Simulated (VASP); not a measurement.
# SnO (P4/nmm) in VASP: a series of runs

The runs below take SnO through single point, with r2SCAN, PBE.

Program: VASP 6.6.1. These are calculated values, not measurements. Logs are shortened: lines on timing, memory, paths and dates and some standing lists are left out, and cuts for length are marked.

### 1 The cell of the first run

It takes space group P4/nmm (No. 129, tetragonal). The conventional cell has a = 3.641 Å, b = 3.641 Å, c = 4.906 Å, α = 90.00°, β = 90.00°, γ = 90.00°. Sn (site symmetry 4mm) has 4 O at 2.18 Å within 2.9 Å. Within 2.9 Å of O (site symmetry -4m2) lie 4 Sn at 2.18 Å and 4 O at 2.57 Å.

### 2 Single point, r2SCAN, non-collinear spin, zero start, spin-orbit coupling (epitaxial xy strain -4.0%)

Input file POSCAR:

```
SnO
1.0
    3.6408845392      0.0000000000      0.0000000000
    0.0000000000      3.6408845392      0.0000000000
    0.0000000000      0.0000000000      4.9055625148
Sn O
2 2
Direct
    0.0000000000      0.5000000000      0.2441682863
    0.5000000000      0.0000000000      0.7558317137
    0.5000000000      0.5000000000      0.0000000000
    0.0000000000      0.0000000000      0.0000000000
```

Input file INCAR.step1:

```
PREC = Accurate
ENCUT = 520
ISMEAR = -1
SIGMA = 0.02
LREAL = False
LASPH = True
NELM = 150
MAGMOM = 0 0 0 0 0 0 0 0 0 0 0 0
LSORBIT = True
GGA_COMPAT = False
NBANDS = 54
GGA = PE
ALGO = Normal
EDIFF = 1E-4
LWAVE = True
LCHARG = False
```

Input file INCAR.step2:

```
PREC = Accurate
ENCUT = 520
EDIFF = 1E-6
ISMEAR = -1
SIGMA = 0.02
LREAL = False
LASPH = True
NELM = 150
ALGO = Normal
ISIF = 2
LWAVE = False
LCHARG = False
MAGMOM = 0 0 0 0 0 0 0 0 0 0 0 0
LORBIT = 11
LSORBIT = True
GGA_COMPAT = False
LORBMOM = True
METAGGA = R2SCAN
LMIXTAU = True
NBANDS = 54
ISTART = 1
```

Input file KPOINTS:

```
regular mesh
0
Gamma
  6 6 6
```

Potentials or basis: VASP PAW PBE potentials, release 64 (Sn_d, O).

The run is started by

```bash
cat potpaw_PBE.64/Sn_d/POTCAR potpaw_PBE.64/O/POTCAR > POTCAR
cp INCAR.step1 INCAR
mpirun -np 1 vasp_ncl > vasp.out
cp INCAR.step2 INCAR
mpirun -np 1 vasp_ncl > vasp.out
```

OUTCAR:

```text
PREC = Accurate
   ENCUT = 520
   EDIFF = 1E-6
   ISMEAR = -1
   LREAL = False
   LASPH = True
   NELM = 150
   ISIF = 2
   LORBIT = 11
   LSORBIT = True
   METAGGA = R2SCAN
   ISTART = 1

 ion  position               nearest neighbor table
   1  0.000  0.500  0.244-   3 2.18   4 2.18   4 2.18   3 2.18   2 3.52   2 3.52   2 3.52   2 3.52
                             2 3.60   2 3.60   2 3.60   2 3.60
   2  0.500  0.000  0.756-   3 2.18   4 2.18   3 2.18   4 2.18   1 3.52   1 3.52   1 3.52   1 3.52
                             1 3.60   1 3.60   1 3.60   1 3.60
   3  0.500  0.500  0.000-   1 2.18   2 2.18   2 2.18   1 2.18
   4  0.000  0.000  0.000-   1 2.18   2 2.18   1 2.18   2 2.18

  LATTYP: Found a simple tetragonal cell.
 ALAT       =     3.6408845392
 C/A-ratio  =     1.3473545953

  Lattice vectors:

 A1 = (   3.6408845392,   0.0000000000,   0.0000000000)
 A2 = (   0.0000000000,   3.6408845392,   0.0000000000)
 A3 = (   0.0000000000,   0.0000000000,   4.9055625148)

Analysis of symmetry for initial positions (statically):
=====================================================================
 Subroutine PRICEL returns:
 Original cell was already a primitive cell.

 Routine SETGRP: Setting up the symmetry group for a
 simple tetragonal supercell.

 Subroutine GETGRP returns: Found 16 space group operations
 (whereof  8 operations were pure point group operations)
 out of a pool of 16 trial point group operations.

The static configuration has the point symmetry D_2d.
 The point group associated with its full space group is D_4h.

Analysis of symmetry for dynamics (positions and initial velocities):
=====================================================================
 Subroutine PRICEL returns:
 Original cell was already a primitive cell.

 Routine SETGRP: Setting up the symmetry group for a
 simple tetragonal supercell.

 Subroutine GETGRP returns: Found 16 space group operations
 (whereof  8 operations were pure point group operations)
 out of a pool of 16 trial point group operations.

The dynamic configuration has the point symmetry D_2d.
 The point group associated with its full space group is D_4h.

Analysis of structural, dynamic, and magnetic symmetry:
=====================================================================
 Subroutine PRICEL returns:
 Original cell was already a primitive cell.

 Routine SETGRP: Setting up the symmetry group for a
 simple tetragonal supercell.

 Subroutine GETGRP returns: Found 16 space group operations
 (whereof  8 operations were pure point group operations)
 out of a pool of 16 trial point group operations.

The overall configuration has the point symmetry D_2d.
 The point group associated with its full space group is D_4h.
[... 1511 lines left out ...]
    total drift:                                0.000000      0.000000      0.000000

  FREE ENERGIE OF THE ION-ELECTRON SYSTEM (eV)
  ---------------------------------------------------
  free  energy   TOTEN  =       -66.7767192556 eV

  energy  without entropy=      -66.7762495257  energy(sigma->0) =      -66.77648439

 orbital moment (x)

 # of ion     p       d       tot
 ----------------------------------------
  1         0.000   0.000   0.000
  2         0.000   0.000   0.000
  3         0.000   0.000   0.000
  4         0.000   0.000   0.000
 ----------------------------------------
            0.000   0.000   0.000

 orbital moment (y)

 # of ion     p       d       tot
 ----------------------------------------
  1        -0.000   0.000  -0.000
  2        -0.000   0.000  -0.000
  3         0.000   0.000   0.000
  4         0.000   0.000   0.000
 ----------------------------------------
           -0.000   0.000  -0.000

 orbital moment (z)

 # of ion     p       d       tot
 ----------------------------------------
  1         0.000   0.000   0.000
  2         0.000  -0.000  -0.000
  3         0.000   0.000   0.000
  4        -0.000   0.000  -0.000
 ----------------------------------------
            0.000  -0.000  -0.000

 Spin-Orbit-Coupling matrix elements

 Ion:    1  E_soc:     -0.0740657
 l=   1
     0.0000000    -0.0072161    -0.0051319
    -0.0072161     0.0000000    -0.0072161
    -0.0051319    -0.0072161     0.0000000
 l=   2
     0.0000000    -0.0011728     0.0000000    -0.0011728    -0.0046072
    -0.0011728     0.0000000    -0.0035482    -0.0011343    -0.0011426
     0.0000000    -0.0035482     0.0000000    -0.0035482     0.0000000
    -0.0011728    -0.0011343    -0.0035482     0.0000000    -0.0011426
    -0.0046072    -0.0011426     0.0000000    -0.0011426     0.0000000
 l=   3
     0.0000000     0.0000000     0.0000000     0.0000000     0.0000000     0.0000000     0.0000000
     0.0000000     0.0000000     0.0000000     0.0000000     0.0000000     0.0000000     0.0000000
     0.0000000     0.0000000     0.0000000     0.0000000     0.0000000     0.0000000     0.0000000
     0.0000000     0.0000000     0.0000000     0.0000000     0.0000000     0.0000000     0.0000000
[... 49 lines left out ...]
 l=   2
     0.0000000     0.0000000     0.0000000     0.0000000     0.0000000
     0.0000000     0.0000000     0.0000000     0.0000000     0.0000000
     0.0000000     0.0000000     0.0000000     0.0000000     0.0000000
     0.0000000     0.0000000     0.0000000     0.0000000     0.0000000
     0.0000000     0.0000000     0.0000000     0.0000000     0.0000000
 l=   3
     0.0000000     0.0000000     0.0000000     0.0000000     0.0000000     0.0000000     0.0000000
     0.0000000     0.0000000     0.0000000     0.0000000     0.0000000     0.0000000     0.0000000
     0.0000000     0.0000000     0.0000000     0.0000000     0.0000000     0.0000000     0.0000000
     0.0000000     0.0000000     0.0000000     0.0000000     0.0000000     0.0000000     0.0000000
     0.0000000     0.0000000     0.0000000     0.0000000     0.0000000     0.0000000     0.0000000
     0.0000000     0.0000000     0.0000000     0.0000000     0.0000000     0.0000000     0.0000000
     0.0000000     0.0000000     0.0000000     0.0000000     0.0000000     0.0000000     0.0000000

 total charge

# of ion       s       p       d       tot
------------------------------------------
    1        1.197   0.886  10.103  12.187
    2        1.197   0.886  10.103  12.187
    3        1.582   3.509   0.000   5.091
    4        1.582   3.509   0.000   5.091
--------------------------------------------------
tot          5.559   8.791  20.207  34.557

 magnetization (x)

# of ion       s       p       d       tot
------------------------------------------
    1        0.000   0.000   0.000   0.000
    2       -0.000   0.000   0.000  -0.000
    3       -0.000   0.000   0.000  -0.000
    4       -0.000   0.000   0.000  -0.000
--------------------------------------------------
tot         -0.000   0.000   0.000  -0.000

 magnetization (y)

# of ion       s       p       d       tot
------------------------------------------
    1        0.000   0.000   0.000   0.000
    2        0.000  -0.000   0.000  -0.000
    3        0.000  -0.000   0.000  -0.000
    4        0.000  -0.000   0.000  -0.000
--------------------------------------------------
tot          0.000  -0.000   0.000  -0.000

 magnetization (z)

# of ion       s       p       d       tot
------------------------------------------
    1        0.000   0.000   0.000   0.000
    2        0.000   0.000   0.000   0.000
    3        0.000   0.000   0.000   0.000
    4        0.000   0.000   0.000   0.000
--------------------------------------------------
tot          0.000   0.000   0.000   0.000
```

OUTCAR.step1:

```text
PREC = Accurate
   ENCUT = 520
   ISMEAR = -1
   LREAL = False
   LASPH = True
   NELM = 150
   LSORBIT = True
   GGA = PE
   EDIFF = 1E-4
[... 1660 lines left out ...]
     0.0000000     0.0000000     0.0000000     0.0000000     0.0000000     0.0000000     0.0000000
     0.0000000     0.0000000     0.0000000     0.0000000     0.0000000     0.0000000     0.0000000
     0.0000000     0.0000000     0.0000000     0.0000000     0.0000000     0.0000000     0.0000000
     0.0000000     0.0000000     0.0000000     0.0000000     0.0000000     0.0000000     0.0000000
     0.0000000     0.0000000     0.0000000     0.0000000     0.0000000     0.0000000     0.0000000

=======================================================================

 ========================================================
```

It took 15 min on 1 thread of AMD EPYC 9R45 (Zen 5), shared host; peak memory 0.42 GiB.

What came out:

| Item | Value |
| --- | --- |
| Free energy | -66.7767 eV |
| Pressure | 8.0 GPa |
| Largest force | 0.147 eV/Å |
| Net moment | 0.00 μB per cell |
| Valence electrons inside the program's atomic spheres | Sn 12.19; O 5.09 |

Forces in eV/Å, atoms in the order of the input:
```
Sn   0.000  0.000  0.147
Sn   0.000  0.000 -0.147
O    0.000  0.000  0.000
O    0.000  0.000  0.000
```

Stress tensor (GPa, compression positive):
```
11.05  0.00  0.00
 0.00 11.05  0.00
 0.00  0.00  1.95
```

Moments on the atoms (μB; x, y, z):
```
Sn  0.00 0.00 0.00
Sn  0.00 0.00 0.00
O   0.00 0.00 0.00
O   0.00 0.00 0.00
```

Caveat: the cell differs from its parent crystal (epitaxial xy strain -4.0%); the stress differs along the axes, from 2 to 11 GPa; the PAW data sets were made with another functional, which shifts forces and pressure a little.

### 3 Single point, PBE (epitaxial xy strain -3.0%)

Input file INCAR:

```
SYSTEM = SnO
  ALGO = Normal
  EDIFF = 1E-6
  ENCUT = 1340
  GGA = PE
  GGA_COMPAT = .FALSE.
  ISIF = 2
  ISMEAR = -1
  LASPH = .TRUE.
  LCHARG = .FALSE.
  LREAL = .FALSE.
  LWAVE = .FALSE.
  NBANDS = 28
  NELM = 120
  PREC = Accurate
  SIGMA = 0.02
```

Input file KPOINTS:

```
k-points
0
G
  6 6 6
  0 0 0
```

Input file POSCAR:

```
SnO
1.0
    3.6788104198      0.0000000000      0.0000000000
    0.0000000000      3.6788104198      0.0000000000
    0.0000000000      0.0000000000      4.8616843151
Sn O
2 2
Direct
    0.0000000000      0.5000000000      0.2438341314
    0.5000000000      0.0000000000      0.7561658686
    0.5000000000      0.5000000000      0.0000000000
    0.0000000000      0.0000000000      0.0000000000
```

Potentials or basis: VASP PAW PBE potentials, release 64 (Sn_d, O_h).

The run is started by

```bash
cat potpaw_PBE.64/Sn_d/POTCAR potpaw_PBE.64/O_h/POTCAR > POTCAR
mpirun -np 1 vasp_std > vasp.out
```

OUTCAR:

```text
SYSTEM = SnO
   EDIFF = 1E-6
   ENCUT = 1340
   GGA = PE
   ISIF = 2
   ISMEAR = -1
   LASPH = .TRUE.
   LREAL = .FALSE.
   NELM = 120
   PREC = Accurate

 ion  position               nearest neighbor table
   1  0.000  0.500  0.244-   3 2.19   4 2.19   4 2.19   3 2.19   2 3.52   2 3.52   2 3.52   2 3.52
                             2 3.60   2 3.60   2 3.60   2 3.60
   2  0.500  0.000  0.756-   3 2.19   4 2.19   3 2.19   4 2.19   1 3.52   1 3.52   1 3.52   1 3.52
                             1 3.60   1 3.60   1 3.60   1 3.60
   3  0.500  0.500  0.000-   1 2.19   2 2.19   2 2.19   1 2.19
   4  0.000  0.000  0.000-   1 2.19   2 2.19   1 2.19   2 2.19

[... 948 lines left out ...]
  -------------------------------------------------------------------------------------
  Total        5.1111692      5.1111692      2.3148397      0.0000000     -0.0000000      0.0000000
  in kB      124.4598497    124.4598497     56.3676508      0.0000000     -0.0000000      0.0000000
  external PRESSURE =     101.7624501 kB  Pullay stress =       0.0000000 kB

 VOLUME and BASIS-vectors are now :
 -----------------------------------------------------------------------------
  energy-cutoff  :     1340.00
  volume of cell :       65.80
      direct lattice vectors                 reciprocal lattice vectors
     3.678810420  0.000000000  0.000000000     0.271827000  0.000000000  0.000000000
     0.000000000  3.678810420  0.000000000     0.000000000  0.271827000  0.000000000
     0.000000000  0.000000000  4.861684315     0.000000000  0.000000000  0.205690032

 POSITION                                       TOTAL-FORCE (eV/Angst)
 -----------------------------------------------------------------------------------
      0.00000      1.83941      1.18544         0.000000      0.000000      0.628387
      1.83941      0.00000      3.67624        -0.000000      0.000000     -0.628387
      1.83941      1.83941      0.00000         0.000000      0.000000      0.000000
      0.00000      0.00000      0.00000         0.000000      0.000000      0.000000
 -----------------------------------------------------------------------------------
    total drift:                                0.000000      0.000000      0.000000

  FREE ENERGIE OF THE ION-ELECTRON SYSTEM (eV)
  ---------------------------------------------------
  free  energy   TOTEN  =       -22.4868793870 eV

  energy  without entropy=      -22.4862762179  energy(sigma->0) =      -22.48657780
```

OSZICAR:

```text
N       E                     dE             d eps       ncg     rms          rms(c)
DAV:   1     0.589884038880E+03    0.58988E+03   -0.33994E+04  2292   0.400E+03
DAV:   2     0.101458583017E+03   -0.48843E+03   -0.47095E+03  2256   0.855E+02
DAV:   3    -0.129964703661E+02   -0.11446E+03   -0.11014E+03  2744   0.251E+02
DAV:   4    -0.257329412664E+02   -0.12736E+02   -0.12526E+02  2724   0.782E+01
DAV:   5    -0.261280152280E+02   -0.39507E+00   -0.39420E+00  2396   0.146E+01    0.119E+01
DAV:   6    -0.224392473674E+02    0.36888E+01   -0.13742E+01  3672   0.432E+01    0.466E+00
DAV:   7    -0.225066812990E+02   -0.67434E-01   -0.19378E+00  2344   0.845E+00    0.261E+00
DAV:   8    -0.224965704324E+02    0.10111E-01   -0.31409E-01  3336   0.445E+00    0.852E-01
DAV:   9    -0.224857311127E+02    0.10839E-01   -0.54255E-02  3568   0.270E+00    0.239E-01
DAV:  10    -0.224870790886E+02   -0.13480E-02   -0.74796E-03  2964   0.812E-01    0.126E-01
DAV:  11    -0.224868553634E+02    0.22373E-03   -0.15679E-03  3520   0.428E-01    0.288E-02
DAV:  12    -0.224868913341E+02   -0.35971E-04   -0.27385E-04  2308   0.101E-01    0.377E-02
DAV:  13    -0.224868794508E+02    0.11883E-04   -0.41589E-05  3144   0.549E-02    0.532E-03
DAV:  14    -0.224868793870E+02    0.63847E-07   -0.34212E-06  2376   0.124E-02
   1 F= -.22486879E+02 E0= -.22486578E+02  d E =-.603169E-03
```

stdout:

```text
POSCAR found type information on POSCAR SnO
 POSCAR found :  2 types and       4 ions
 scaLAPACK will be used
 LDA part: xc-table for (Slater+PW92), standard interpolation
 POSCAR, INCAR and KPOINTS ok, starting setup
 FFT: planning ... GRIDC
 FFT: planning ... GRID_SOFT
 FFT: planning ... GRID
 WAVECAR not read
 entering main loop
```

It took 8 min on 1 thread of Intel Xeon Platinum 8259CL at 2.50GHz (Skylake/Cascade Lake), shared host; peak memory 0.51 GiB.

What came out:

```
Free energy            : -22.4869 eV
Pressure               : 10.2 GPa
Largest force          : 0.628 eV/Å
Band gap on the k mesh : zero (bands 20 and 21 overlap by 0.58 eV)
```

Forces in eV/Å, atoms in the order of the input:
```
Sn   0.000  0.000  0.628
Sn   0.000  0.000 -0.628
O    0.000  0.000  0.000
O    0.000  0.000  0.000
```

Levels at points of the mesh, in eV from the Fermi level:
```
           k point  band 16  band 17  band 18  band 19  band 20  band 21  band 22  band 23  band 24  band 25
(0.00, 0.00, 0.00)    -6.73    -3.91    -3.33    -3.33     0.23     2.46     4.36     4.60     4.60     5.69
(0.50, 0.00, 0.00)    -5.59    -5.17    -5.17    -3.24    -3.24     3.11     3.11     6.05     6.05     6.38
(0.50, 0.50, 0.00)    -5.76    -2.66    -2.66    -2.18    -2.18    -0.36    -0.36     4.11     4.11     7.13
(0.00, 0.00, 0.50)    -3.96    -3.35    -3.35    -3.08    -2.93     2.07     2.82     2.82     4.00     7.71
(0.50, 0.00, 0.50)    -5.94    -5.14    -5.14    -2.14    -2.14     2.42     2.42     5.54     5.54     7.00
(0.50, 0.50, 0.50)    -6.23    -2.97    -2.97    -2.66    -2.66     1.92     1.92     3.93     3.93     5.79
```

Caveat: the cell differs from its parent crystal (epitaxial xy strain -3.0%); the stress differs along the axes, from 6 to 12 GPa; semilocal functionals underestimate gaps, and a narrow one can read as zero; spin-orbit coupling is left out, which moves the levels of the heavy elements.
